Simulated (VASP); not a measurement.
The system is Si2Ni.

```
Si Ni
1.0
     0.00000    2.70300    2.70300
     2.70300    0.00000    2.70300
     2.70300    2.70300    0.00000
Si Ni
2 1
Direct
  0.25000 0.25000 0.25000
  0.75000 0.75000 0.75000
  0.00000 0.00000 0.00000
```

```yaml
Program: VASP 6.6.1
Task: relaxation of cell and atoms
Functional: LDA
Potentials_or_basis: VASP PAW LDA potentials, release 64 (Si, Ni)
Cutoff: 600 eV
k_mesh: 12 × 12 × 12
Occupations: fermi-dirac, width 0.1 eV
Spin: no spin polarisation
```

At the start: pressure -4.7 GPa; volume 13.17 Å³/atom.

Question: How do energy, volume and symmetry change on relaxing?

Answer: Over 3 steps the energy falls by 5.9 meV/atom and the volume is 12.77 Å³/atom (-3.0 %); space group Fm-3m (No. 225, to 0.1 Å) before and after.

The path:
| step | energy change (eV) | largest force (eV/Å) | pressure (GPa) | volume (Å³) |
| --- | --- | --- | --- | --- |
| 1 | 0.0000 | 0.0000 | -4.69 | 39.50 |
| 2 | -0.0041 | 0.0000 | 4.54 | 37.34 |
| 3 | -0.0177 | 0.0000 | -0.02 | 38.32 |

Final structure:
```
Si Ni
1.0
     0.00000    2.67594    2.67594
     2.67594    0.00000    2.67594
     2.67594    2.67594    0.00000
Si Ni
2 1
Direct
  0.25000 0.25000 0.25000
  0.75000 0.75000 0.75000
  0.00000 0.00000 0.00000
```

Cost: the LDA cell relaxation behind this (3 atoms in its input) took 2.6 min of wall time on one MPI rank of Intel Xeon 8481C. Command: `mpirun -np 1 vasp_std > vasp.out`. The host was shared, so the time is rough.
